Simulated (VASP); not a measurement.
Input of a VASP 6.6.1 run:

Contents of INCAR:

```
SYSTEM = Be
PREC = Accurate ; ENCUT = 600
EDIFF = 1E-6 ; ISMEAR = 0
SIGMA = 0.1 ; LREAL = .False.
LASPH = .True. ; NELM = 120
ALGO = Normal ; ISIF = 2
LWAVE = .False. ; LCHARG = .True.
GGA = PS ; LELF = .True.
LVHAR = .True. ; NBANDS = 12
GGA_COMPAT = .False.
```

File KPOINTS:

```
regular mesh
0
Gamma
  12 12 12
  0 0 0
```

File POSCAR:

```
Be
1.0
   -2.7324614401      2.7324614401      2.3839666261
    2.7324614401     -2.7324614401      2.3839666261
    2.7324614401      2.7324614401     -2.3839666261
Be
4
Direct
    0.8207095517      0.6792904483      0.5000000000
    0.1792904483      0.3207095517      0.5000000000
    0.3207095517      0.8207095517      0.1414191034
    0.6792904483      0.1792904483      0.8585808966
```

Potentials or basis: VASP PAW PBE potentials, release 64 (Be).

Command:

```bash
$ cat potpaw_PBE.64/Be/POTCAR > POTCAR
$ mpirun -np 1 vasp_std > vasp.out
```

What does it give for the pressure?

-22.4 GPa.

What does it give for the band gap on the k mesh?

Zero (bands 4 and 5 overlap by 2.83 eV).

What does it give for the largest force?

0.441 eV/Å.

Stress tensor (GPa, compression positive):
```
-21.01   0.00   0.00
  0.00 -21.01   0.00
  0.00   0.00 -25.16
```

Caveat: the cell differs from its parent crystal (Ba replaced by Be, lengths x 0.668, strained); the cell stands under tension; the PAW data sets were made with another functional, which shifts forces and pressure a little.

The PBEsol single point behind this (4 atoms in its input) took 61 s of wall time on one MPI rank of Intel Xeon (Emerald Rapids). The host was shared, so the time is rough.
